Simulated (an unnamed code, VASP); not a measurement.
One calculation of Cd, two programs

```xyz
1
Lattice="2.6887 -1.5906 -0.5987 2.6887 1.5906 -0.5987 -1.2277 0.0000 2.9363" Properties=species:S:1:pos:R:3 pbc="T T T"
Cd    2.0748    0.0000    0.8695
```

Alike in both runs: functional PBE; k mesh 14 × 14 × 14; occupations gaussian, width 0.1 eV; no spin polarisation.

The unnamed code relaxed the structure, and its values are those at the end. VASP's run is a single point on that final structure, the one shown.

|  | VASP | unnamed code |
| --- | --- | --- |
| version | VASP 6.6.1 | unnamed code |
| potentials or method | VASP PAW PBE potentials, release 64 (Cd) | scalar-relativistic, plane waves, PAW |
| plane-wave cutoff (eV) | 520 | 420 |
| valence electrons in the cell | 12 | 20 |

|  | VASP | unnamed code | unnamed code less VASP |
| --- | --- | --- | --- |
| gap on the k mesh at the Fermi level (eV) | none | none | - |
| pressure (GPa) | 0.3 | 0.0 | -0.29 |

A gap of «none» marks a metal or a gap that the smearing closes. VASP's potentials hold 12 valence electrons a cell and the unnamed code's 20, so a difference there can come from the potentials and not from the codes.

How long it took:

- unnamed code: 5.1 min of wall time on 1 thread (processor not recorded), started by `dft run input.yaml --threads 1 --pin off --max-ram 1331MiB --backend cpu --events-out ev --progress --plain --runs-dir out`.

Each time is that of a single run on a host shared with other jobs, which can slow it. The unnamed code's time covers its whole relaxation, of 21 steps. The unnamed code was a development build.
